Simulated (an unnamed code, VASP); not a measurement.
Ta5W in VASP and in the unnamed code

The input INCAR:

```
ALGO = Normal
DIPOL = 0.5 0.5 0.500
EDIFF = 1E-7
ENCUT = 520
GGA = PS
IDIPOL = 3
ISIF = 2
ISMEAR = -1
LASPH = True
LCHARG = True
LDIPOL = True
LELF = True
LREAL = False
LVACPOTAV = True
LVHAR = True
LWAVE = False
NBANDS = 44
NELM = 100
PREC = Accurate
SIGMA = 0.05
```

Contents of KPOINTS:

```
k-points
0
Gamma
  9 9 1
```

Contents of POSCAR:

```
Ta5W
1.0
    4.6415170996      0.0000000000      0.0000000000
   -2.3207585498      4.0196717203      0.0000000000
    0.0000000000      0.0000000000     20.7372000000
Ta W
5 1
Direct
    0.1666666667      0.3333333333      0.4003032895
    0.5000000000      1.0000000000      0.4355765075
    0.1666666667      0.3333333333      0.5285214933
    0.5000000000      1.0000000000      0.5644235197
    0.8333333333      0.6666666667      0.5996967025
    0.8333333333      0.6666666667      0.4714784872
```

Input for the unnamed code:

```yaml
crystal:
  lattice:
    - [4.6415170996, 0.0, 0.0]
    - [-2.3207585498, 4.0196717203, 0.0]
    - [0.0, 0.0, 20.7372]
  atoms:
    - { symbol: Ta, position: [0.1666666667, 0.3333333333, 0.4003032895] }
    - { symbol: Ta, position: [0.5, 1.0, 0.4355765075] }
    - { symbol: W, position: [0.8333333333, 0.6666666667, 0.4714784872] }
    - { symbol: Ta, position: [0.1666666667, 0.3333333333, 0.5285214933] }
    - { symbol: Ta, position: [0.5, 1.0, 0.5644235197] }
    - { symbol: Ta, position: [0.8333333333, 0.6666666667, 0.5996967025] }
kpoints:
  mp_grid: { grid: [9, 9, 1] }
scf:
  occupations: { method: fermi_dirac, width: 0.05 }
hamiltonian:
  xc: pbesol
  pseudopotentials: { kind: all_electron, lapw: { basis_error: 0.001 } }
output:
  forces: true
  stress: true
  eigenvalues: true
efield:
  axis: 3
  amplitude: 0
  dipole_correction: true
```

Alike in both runs: task single point; functional PBEsol; k mesh 9 × 9 × 1; occupations fermi-dirac, width 0.05 eV; no spin polarisation.

|  | VASP | unnamed code |
| --- | --- | --- |
| version | VASP 6.6.1 | unnamed code |
| potentials or method | VASP PAW PBE potentials, release 64 (Ta_pv, W_sv), cutoff 520 eV | all-electron LAPW, scalar-relativistic |

The unnamed code gave:

```
rms of the force components (eV/Å) : 0.253
```

**Question.** Which values does VASP return?

**Answer.** rms of the force components (eV/Å): 0.250.

VASP's potentials were made for PBE, not for PBEsol. The unnamed code ran all-electron here, and VASP with PAW potentials.

Spin-orbit coupling is off throughout.

Cost of the runs:

- unnamed code: 223 s of wall time on 2 threads of an Intel Xeon Platinum 8488C (Sapphire Rapids), started by `dft run input.yaml --threads 2 --pin off --max-ram 4096MiB --backend cpu --events-out ev --progress --plain --runs-dir out`.

Each time is that of a single run on a host shared with other jobs, which can slow it. A run may also have computed things that aren't shown. The unnamed code was a development build.
